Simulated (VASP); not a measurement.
Set up this calculation in VASP 6.6.1, as the native input.

| Property | Result |
| --- | --- |
| Task | single point |
| Functional | r2SCAN |
| Potentials or basis | VASP PAW PBE potentials, release 64 (Be, Te) |
| Cutoff | 660 eV |
| k mesh | 8 × 8 × 8 |
| Occupations | gaussian, width 0.01 eV |
| Spin | no spin polarisation |
| Dipole correction | no |
| Further INCAR settings | ALGO = Normal; EDIFF = 1e-06; NBANDS = 11 |

Crystal: BeTe.

```
Be Te
1.0
     0.00000    2.83643    2.80039
     2.83643    0.00000    2.80039
     2.83643    2.83643    0.00000
Be Te
1 1
Direct
  0.00000 0.00000 0.00000
  0.25000 0.25000 0.25000
```

One way to write it, as run:

POSCAR

```
BeTe
1.0
    0.0000000000      2.8364345078      2.8003884957
    2.8364345078      0.0000000000      2.8003884957
    2.8364345078      2.8364345078      0.0000000000
Be Te
1 1
Direct
    0.0000000000      0.0000000000      0.0000000000
    0.2500000000      0.2500000000      0.2500000000
```

INCAR.step1

```
SYSTEM = BeTe
ALGO     = Normal         ! electronic algorithm
EDIFF    = 1E-5           ! SCF threshold, eV
ENCUT    = 660            ! plane-wave cutoff, eV
GGA      = PE             ! functional
GGA_COMPAT= .False.      
ISMEAR   = 0              ! smearing method
LASPH    = .True.         ! aspherical terms in the spheres
LCHARG   = .False.        ! write CHGCAR
LREAL    = .False.        ! projectors in reciprocal space
LWAVE    = .True.         ! write WAVECAR
NBANDS   = 11             ! bands
NELM     = 120            ! most SCF steps
PREC     = Accurate       ! precision mode
SIGMA    = 0.01           ! smearing width, eV
```

INCAR.step2

```
SYSTEM = BeTe
ALGO     = Normal         ! electronic algorithm
EDIFF    = 1E-6           ! SCF threshold, eV
ENCUT    = 660            ! plane-wave cutoff, eV
GGA_COMPAT= .False.      
ISIF     = 2              ! what is computed and relaxed
ISMEAR   = 0              ! smearing method
ISTART   = 1            
LASPH    = .True.         ! aspherical terms in the spheres
LCHARG   = .False.        ! write CHGCAR
LMIXTAU  = .True.       
LREAL    = .False.        ! projectors in reciprocal space
LWAVE    = .False.        ! write WAVECAR
METAGGA  = R2SCAN         ! meta-GGA
NBANDS   = 11             ! bands
NELM     = 120            ! most SCF steps
PREC     = Accurate       ! precision mode
SIGMA    = 0.01           ! smearing width, eV
```

KPOINTS

```
k-points
0
Gamma
  8 8 8
  0 0 0
```

Potentials or basis: VASP PAW PBE potentials, release 64 (Be, Te).

Launch:

```sh
$ cat potpaw_PBE.64/Be/POTCAR potpaw_PBE.64/Te/POTCAR > POTCAR
$ cp INCAR.step1 INCAR
$ mpirun -np 1 vasp_std > vasp.out
$ cp INCAR.step2 INCAR
$ mpirun -np 1 vasp_std > vasp.out
```

Results of the run:

- Pressure: 0.4 GPa
- Band gap on the k mesh: 2.25 eV (least direct gap 3.96 eV)

Caveat: the PAW data sets were made with another functional, which shifts forces and pressure a little; spin-orbit coupling is left out, which moves the levels of the heavy elements.

Run time: 3.3 min on 1 thread of Intel Xeon 8259CL, on a shared host, peak memory 0.24 GiB.
